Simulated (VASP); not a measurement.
Crystal: Cu.

```
Cu
1.0
     0.00000    1.80500    1.80500
     1.80500    0.00000    1.80500
     1.80500    1.80500    0.00000
Cu
1
Direct
  0.00000 0.00000 0.00000
```

```yaml
Program: VASP 6.6.1
Task: relaxation of cell and atoms
Functional: LDA
Potentials_or_basis: VASP PAW LDA potentials, release 64 (Cu)
Cutoff: 600 eV
k_mesh: 20 × 20 × 20
Occupations: gaussian, width 0.1 eV
Spin: no spin polarisation
```

At the start: pressure -11.1 GPa; volume 11.76 Å³/atom.

Question: How do energy, volume and symmetry change on relaxing?

Answer: Over 6 steps the energy falls by 30.8 meV/atom and the volume is 10.94 Å³/atom (-7.0 %); space group Fm-3m (No. 225, to 0.1 Å) before and after.

The path:
```
step  energy change (eV)  largest force (eV/Å)  pressure (GPa)  volume (Å³)
   1              0.0000                0.0000          -11.14        11.76
   2             -0.0155                0.0000            9.97        10.42
   3             -0.0308                0.0000           -0.05        10.94
   4             -0.0308                0.0000            0.19        10.93
   5             -0.0308                0.0000           -0.07        10.94
   6             -0.0308                0.0000           -0.02        10.94
```

Final structure:
```cif
data_structure
_symmetry_space_group_name_H-M 'P 1'
_symmetry_Int_Tables_number 1
_cell_length_a 2.4917
_cell_length_b 2.4917
_cell_length_c 2.4917
_cell_angle_alpha 60.000
_cell_angle_beta 60.000
_cell_angle_gamma 60.000
_cell_volume 10.94
loop_
_atom_site_label
_atom_site_type_symbol
_atom_site_fract_x
_atom_site_fract_y
_atom_site_fract_z
_atom_site_occupancy
Cu1 Cu 0.00000 0.00000 0.00000 1
```

Run time: the LDA cell relaxation behind this needed 66 s of wall time on one MPI rank of Intel Xeon 8481C. The command was `mpirun -np 1 vasp_std > vasp.out`. The host was shared with other jobs, which can slow a run.
